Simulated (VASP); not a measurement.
# Ge (Fm-3m) in VASP: single point with PBEsol

Aim: the single point of Ge with PBEsol.

Everything below comes from runs of VASP 6.6.1. Logs are shortened: lines on timing, memory, paths and dates and some standing lists are left out, and cuts for length are marked.

## Step 1: The cell of the first run

The structure is cubic, space group Fm-3m (No. 225). Conventional cell: a = 4.204 Å, b = 4.204 Å, c = 4.204 Å, α = 90.00°, β = 90.00°, γ = 90.00°. Within 3.9 Å of Ge (site symmetry m-3m) lie 12 Ge at 2.97 Å.

This isn't the form of Ge at room conditions, which is diamond.

## Step 2: Single point, PBEsol

File INCAR:

```
SYSTEM = Ge
PREC = Accurate
ENCUT = 500
EDIFF = 1E-6
ISMEAR = 0
SIGMA = 0.1
LREAL = .False.
LASPH = .True.
NELM = 120
ALGO = Normal
ISIF = 2
LWAVE = .False.
LCHARG = .True.
GGA = PS
LELF = .True.
LVHAR = .True.
ISYM = 0
NBANDS = 13
GGA_COMPAT = .False.
```

File KPOINTS:

```
Automatic mesh
0
Gamma
  18 18 18
  0.5 0.5 0.5
```

File POSCAR:

```
Ge
1.0
    0.0000000000      2.1018018363      2.1018018363
    2.1018018363      0.0000000000      2.1018018363
    2.1018018363      2.1018018363      0.0000000000
Ge
1
Direct
    0.0000000000      0.0000000000      0.0000000000
```

Potentials or basis: VASP PAW PBE potentials, release 64 (Ge_d).

Launch:

```bash
cat potpaw_PBE.64/Ge_d/POTCAR > POTCAR
mpirun -np 1 vasp_std > vasp.out
```

OUTCAR:

```text
SYSTEM = Ge
   PREC = Accurate
   ENCUT = 500
   EDIFF = 1E-6
   ISMEAR = 0
   LREAL = .False.
   LASPH = .True.
   NELM = 120
   ISIF = 2
   GGA = PS
   ISYM = 0

 ion  position               nearest neighbor table
   1  0.000  0.000  0.000-

IMPORTANT INFORMATION: All symmetrisations will be switched off!
NOSYMM: (Re-)initialisation of all symmetry stuff for point group C_1.

----------------------------------------------------------------------------------------

                                     Primitive cell

  volume of cell :      18.5697

  direct lattice vectors                    reciprocal lattice vectors
     0.000000000  2.101801836  2.101801836    -0.237891123  0.237891123  0.237891123
     2.101801836  0.000000000  2.101801836     0.237891123 -0.237891123  0.237891123
     2.101801836  2.101801836  0.000000000     0.237891123  0.237891123 -0.237891123

  length of vectors
     2.972396662  2.972396662  2.972396662     0.412039512  0.412039512  0.412039512

  position of ions in fractional coordinates (direct lattice)
     0.000000000  0.000000000  0.000000000

  ion indices of the primitive-cell ions
   primitive index   ion index
                 1           1

----------------------------------------------------------------------------------------

 KPOINTS: Automatic mesh

Automatic generation of k-mesh.
 Grid dimensions read from file:
 generate k-points for:   18   18   18

 Generating k-lattice:

  Cartesian coordinates                     Fractional coordinates (reciprocal lattice)
    -0.013216174  0.013216174  0.013216174     0.055555556  0.000000000  0.000000000
     0.013216174 -0.013216174  0.013216174     0.000000000  0.055555556  0.000000000
     0.013216174  0.013216174 -0.013216174     0.000000000  0.000000000  0.055555556

  Length of vectors
     0.022891084  0.022891084  0.022891084

  Shift w.r.t. Gamma in fractional coordinates (k-lattice)
     0.500000000  0.500000000  0.500000000

 Subroutine IBZKPT returns following result:
 ===========================================

 Found  11664 irreducible k-points:

 Following reciprocal coordinates:
            Coordinates               Weight
  0.027778  0.027778  0.027778      2.000000
  0.027778  0.000000  0.000000      2.000000
  0.000000  0.000000 -0.027778      2.000000
  0.000000  0.027778  0.000000      2.000000
  0.083333  0.027778  0.027778      2.000000
  0.027778  0.083333  0.027778      2.000000
[... 16 lines left out ...]
  0.000000  0.111111 -0.027778      2.000000
  0.111111  0.000000 -0.027778      2.000000
 [... further k-points ...]
   k-points           NKPTS =  11664   k-points in BZ     NKDIM =  11664   number of bands    NBANDS=     13
   number of dos      NEDOS =    301   number of ions     NIONS =      1
   total plane-waves  NPLWV =  13824
   dimension x,y,z NGX =    24 NGY =   24 NGZ =   24
   dimension x,y,z NGXF=    48 NGYF=   48 NGZF=   48
   ions per type =               1
   NGX,Y,Z   is equivalent  to a cutoff of  13.42, 13.42, 13.42 a.u.
   NGXF,Y,Z  is equivalent  to a cutoff of  26.85, 26.85, 26.85 a.u.
 SYSTEM =  Ge
   PREC   = accura    normal or accurate (medium, high low for compatibility)
   ISTART =      0    job   : 0-new  1-cont  2-samecut
   ICHARG =      2    charge: 1-file 2-atom 10-const
   ISPIN  =      1    spin polarized calculation?
   LNONCOLLINEAR =      F non collinear calculations
   LSORBIT =      F    spin-orbit coupling
   LASPH  =      T    aspherical Exc in radial PAW
   ENCUT  =  500.0 eV  36.75 Ry    6.06 a.u.   5.42  5.42  5.42*2*pi/ulx,y,z
   NELM   =    120;   NELMIN=  2; NELMDL= -5     # of ELM steps
   EDIFF  = 0.1E-05   stopping-criterion for ELM
   LREAL  =      F    real-space projection
   EDIFFG = 0.1E-04   stopping-criterion for IOM
   NSW    =      0    number of steps for IOM
   IBRION =     -1    ionic relax: 0-MD 1-quasi-New 2-CG
   NFREE  =      0    steps in history (QN), initial steepest desc. (CG)
   ISIF   =      2    stress and relaxation
   ISYM   =      0    0-nonsym 1-usesym 2-fastsym
   POTIM  = 0.5000    time-step for ionic-motion
   TEBEG  =    0.0;   TEEND  =   0.0 temperature during run
   PSTRESS=    0.0 pullay stress
   NELECT =      14.0000    total number of electrons
   NUPDOWN=      -1.0000    fix difference up-down
   EMIN   =  10.00;   EMAX   =-10.00  energy-range for DOS
   EFERMI =   0.00;   METHOD = LEGACY
   ISMEAR =     0;   SIGMA  =   0.10  broadening in eV -4-tet -1-fermi 0-gaus
   EFERMI_NEDOS =   21; number of points for ismear=-14 and -15
   IALGO  =     38    algorithm
   IMIX   =      4    mixing-type and parameters
     AMIX     =   0.40;   BMIX     =  1.00
     AMIX_MAG =   1.60;   BMIX_MAG =  1.00
  volume/ion in A,a.u.               =      18.57       125.31
  Fermi-wavevector in a.u.,A,eV,Ry     =   1.489987  2.815667 30.205758  2.220061
  Thomas-Fermi vector in A             =   2.602826
   LORBIT       =      0    0 simple, 1 ext, 2 COOP (PROOUT), +10 PAW based schemes
   GGA     = PS    functional components
   LHFCALC =     F    Hartree Fock is set to
   AEXX    =    0.0000 exact exchange contribution
   IVDW    =     0    specifies the selected vdW correction
   LEPSILON=     F    determine dielectric tensor
   LRPA    =     F    only Hartree local field effects (RPA)
 non-spin polarized calculation
 Gauss-broadening in eV      SIGMA  =   0.10
  energy-cutoff  :      500.00
  volume of cell :       18.57
 maximum number of plane-waves:       495
 NGX is ok and might be reduce to    24

 number of electron      13.9999992 magnetization

 Free energy of the ion-electron system (eV)
  ---------------------------------------------------
  ext. energy  EPLUGINS =         0.00000000
  ---------------------------------------------------
  free energy    TOTEN  =        -4.65698537 eV

  energy without entropy =       -4.65415162  energy(sigma->0) =       -4.65556850

 E-fermi :   6.9317     XC(G=0): -11.5157

 val. band max:        6.9306725353   @ k =  -0.2222   0.2500   0.3333
 cond. band min:       6.9367171513   @ k =  -0.3056   0.1111  -0.2778
 fundamental gap:      0.0060446160
 Fermi energy:         6.9317336363

 k-point     1 :       0.0278    0.0278    0.0278
  band No.  band energies     occupation
      1     -17.8118      2.00000
      2     -17.8114      2.00000
      3     -17.8114      2.00000
      4     -17.7592      2.00000
      5     -17.7592      2.00000
      6      -6.4663      2.00000
      7      15.7469      0.00000
      8      15.9380      0.00000
      9      15.9380      0.00000
     10      20.7373      0.00000
     11      21.0787      0.00000
     12      21.0787      0.00000
     13      22.4564      0.00000

 k-point     2 :       0.0278    0.0000    0.0000
  band No.  band energies     occupation
      1     -17.8118      2.00000
      2     -17.8114      2.00000
      3     -17.8114      2.00000
      4     -17.7592      2.00000
      5     -17.7592      2.00000
      6      -6.4663      2.00000
      7      15.7469      0.00000
      8      15.9380      0.00000
      9      15.9380      0.00000
     10      20.7373      0.00000
     11      21.0787      0.00000
     12      21.0787      0.00000
     13      22.4564      0.00000

 k-point     3 :       0.0000    0.0000   -0.0278
  band No.  band energies     occupation
      1     -17.8118      2.00000
      2     -17.8114      2.00000
      3     -17.8114      2.00000
      4     -17.7592      2.00000
      5     -17.7592      2.00000
      6      -6.4663      2.00000
      7      15.7469      0.00000
      8      15.9380      0.00000
      9      15.9380      0.00000
     10      20.7373      0.00000
     11      21.0787      0.00000
     12      21.0787      0.00000
     13      22.4564      0.00000

 k-point     4 :       0.0000    0.0278    0.0000
  band No.  band energies     occupation
      1     -17.8118      2.00000
      2     -17.8114      2.00000
      3     -17.8114      2.00000
      4     -17.7592      2.00000
      5     -17.7592      2.00000
      6      -6.4663      2.00000
      7      15.7469      0.00000
      8      15.9380      0.00000
      9      15.9380      0.00000
     10      20.7373      0.00000
     11      21.0787      0.00000
     12      21.0787      0.00000
     13      22.4564      0.00000

 k-point     5 :       0.0833    0.0278    0.0278
  band No.  band energies     occupation
      1     -17.8122      2.00000
      2     -17.8095      2.00000
      3     -17.8083      2.00000
      4     -17.7603      2.00000
      5     -17.7586      2.00000
      6      -6.3623      2.00000
      7      14.8578      0.00000
      8      15.4422      0.00000
      9      15.9611      0.00000
     10      20.1819      0.00000
     11      21.1698      0.00000
     12      21.6208      0.00000
     13      23.7886      0.00000

 k-point     6 :       0.0278    0.0833    0.0278
  band No.  band energies     occupation
      1     -17.8122      2.00000
      2     -17.8095      2.00000
      3     -17.8083      2.00000
      4     -17.7603      2.00000
      5     -17.7586      2.00000
      6      -6.3623      2.00000
      7      14.8578      0.00000
      8      15.4422      0.00000
      9      15.9611      0.00000
     10      20.1819      0.00000
     11      21.1698      0.00000
     12      21.6208      0.00000
     13      23.7886      0.00000

 k-point     7 :       0.0278    0.0278    0.0833
  band No.  band energies     occupation
      1     -17.8122      2.00000
      2     -17.8095      2.00000
      3     -17.8083      2.00000
      4     -17.7603      2.00000
      5     -17.7586      2.00000
      6      -6.3623      2.00000
      7      14.8578      0.00000
      8      15.4422      0.00000
      9      15.9611      0.00000
     10      20.1819      0.00000
     11      21.1698      0.00000
     12      21.6208      0.00000
     13      23.7886      0.00000
[... 193 lines left out ...]
 k-point    20 :       0.0278    0.0000   -0.1111
  band No.  band energies     occupation
      1     -17.8122      2.00000
      2     -17.8048      2.00000
      3     -17.8033      2.00000
      4     -17.7609      2.00000
      5     -17.7573      2.00000
      6      -6.1021      2.00000
      7      12.9701      0.00000
      8      14.9893      0.00000
      9      15.7469      0.00000
     10      19.8122      0.00000
     11      21.6241      0.00000
     12      22.2258      0.00000
     13      24.4992      0.00000

 k-point    21 :       0.1389    0.1111    0.1111
  band No.  band energies     occupation
      1     -17.8122      2.00000
      2     -17.8048      2.00000
      3     -17.8033      2.00000
      4     -17.7609      2.00000
      5     -17.7573      2.00000
      6      -6.1021      2.00000
      7      12.9701      0.00000
      8      14.9893      0.00000
      9      15.7469      0.00000
     10      19.8122      0.00000
     11      21.6241      0.00000
     12      22.2258      0.00000
     13      24.4992      0.00000

 k-point    22 :       0.0278   -0.1111    0.0000
  band No.  band energies     occupation
      1     -17.8122      2.00000
      2     -17.8048      2.00000
      3     -17.8033      2.00000
      4     -17.7609      2.00000
      5     -17.7573      2.00000
      6      -6.1021      2.00000
      7      12.9701      0.00000
      8      14.9893      0.00000
      9      15.7469      0.00000
     10      19.8122      0.00000
     11      21.6241      0.00000
     12      22.2258      0.00000
     13      24.4992      0.00000

 k-point    23 :       0.0000    0.1111   -0.0278
  band No.  band energies     occupation
      1     -17.8122      2.00000
      2     -17.8048      2.00000
      3     -17.8033      2.00000
      4     -17.7609      2.00000
      5     -17.7573      2.00000
      6      -6.1021      2.00000
      7      12.9701      0.00000
      8      14.9893      0.00000
      9      15.7469      0.00000
     10      19.8122      0.00000
     11      21.6241      0.00000
     12      22.2258      0.00000
     13      24.4992      0.00000

 k-point    24 :       0.1111    0.0000   -0.0278
  band No.  band energies     occupation
      1     -17.8122      2.00000
      2     -17.8048      2.00000
      3     -17.8033      2.00000
      4     -17.7609      2.00000
      5     -17.7573      2.00000
      6      -6.1021      2.00000
      7      12.9701      0.00000
      8      14.9893      0.00000
      9      15.7469      0.00000
     10      19.8122      0.00000
     11      21.6241      0.00000
     12      22.2258      0.00000
     13      24.4992      0.00000

 [... further k-points ...]

------------------------ aborting loop because EDIFF is reached ----------------------------------------

  FORCE on cell =-STRESS in cart. coord.  units (eV):
  Direction    XX          YY          ZZ          XY          YZ          ZX
  --------------------------------------------------------------------------------------
  -------------------------------------------------------------------------------------
  Total       -0.0213922     -0.0213921     -0.0213923      0.0000093      0.0000091      0.0000090
  in kB       -1.8456973     -1.8456895     -1.8457110      0.0008057      0.0007894      0.0007755
  external PRESSURE =      -1.8456993 kB  Pullay stress =       0.0000000 kB

 VOLUME and BASIS-vectors are now :
 -----------------------------------------------------------------------------
  energy-cutoff  :      500.00
  volume of cell :       18.57
      direct lattice vectors                 reciprocal lattice vectors
     0.000000000  2.101801836  2.101801836    -0.237891123  0.237891123  0.237891123
     2.101801836  0.000000000  2.101801836     0.237891123 -0.237891123  0.237891123
     2.101801836  2.101801836  0.000000000     0.237891123  0.237891123 -0.237891123

 POSITION                                       TOTAL-FORCE (eV/Angst)
 -----------------------------------------------------------------------------------
      0.00000      0.00000      0.00000        -0.000000     -0.000000     -0.000000
 -----------------------------------------------------------------------------------
    total drift:                               -0.000000     -0.000000     -0.000000

  FREE ENERGIE OF THE ION-ELECTRON SYSTEM (eV)
  ---------------------------------------------------
  free  energy   TOTEN  =        -4.6569853683 eV

  energy  without entropy=       -4.6541516244  energy(sigma->0) =       -4.65556850
```

Wall time 42 min (1 thread of Oxide Virtual Turin-like, shared host); peak memory 2.3 GiB.

Results:

```
Free energy            : -4.6570 eV
Pressure               : -0.2 GPa
Band gap on the k mesh : zero (bands 7 and 8 overlap by 11.09 eV)
```

Caveat: the PAW data sets were made with another functional, which shifts forces and pressure a little.
